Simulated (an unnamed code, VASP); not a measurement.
# La2AgS4: VASP beside the unnamed code

```
La Ag S
1.0
     0.00000    4.82443    4.82443
     4.82443    0.00000    4.82443
     4.82443    4.82443    0.00000
La Ag S
2 1 4
Cartesian
  0.0000 0.0000 0.0000
  2.4122 2.4122 2.4122
  4.8244 4.8244 4.8244
  8.1809 8.1809 8.1809
  6.2924 6.2924 8.1809
  6.2924 8.1809 6.2924
  8.1809 6.2924 6.2924
```

Alike in both runs: functional PBE; k mesh 4 × 4 × 4; occupations gaussian, width 0.1 eV; no spin polarisation.

The unnamed code relaxed the structure, and its values are those at the end. VASP's run is a single point on that final structure, the one shown.

|  | VASP | unnamed code |
| --- | --- | --- |
| version | VASP 6.6.1 | unnamed code |
| potentials or method | VASP PAW PBE potentials, release 64 (La, Ag, S) | scalar-relativistic, plane waves, PAW |
| plane-wave cutoff (eV) | 520 | 420 |
| valence electrons in the cell | 57 | 65 |

```csv
,VASP,unnamed code,unnamed code less VASP
gap on the k mesh at the Fermi level (eV),none,none,-
pressure (GPa),-0.1,-0.1,+0.07
rms of the force components (eV/Å),0.026,0.027,+0.0011
```

A gap of «none» marks a metal or a gap that the smearing closes. VASP's potentials hold 57 valence electrons a cell and the unnamed code's 65, so a difference there can come from the potentials and not from the codes.

Neither program's run includes spin-orbit coupling.

Run times:

|  | VASP | unnamed code |
| --- | --- | --- |
| wall time | not given | 96 s |
| run on | 1 core | 1 thread |
| processor | virtual AMD Turin | Arm Neoverse N1 |
| launch command | `mpirun -np 1 vasp_std > vasp.out` | `dft run input.yaml --threads 1 --pin off --max-ram 2560MiB --backend cpu --events-out ev --progress --plain --runs-dir out` |

Each run was timed once on a shared host, so it is rough. The unnamed code's time covers its whole relaxation, of 7 steps. The unnamed code was a development build. These times show the scale of the cost.
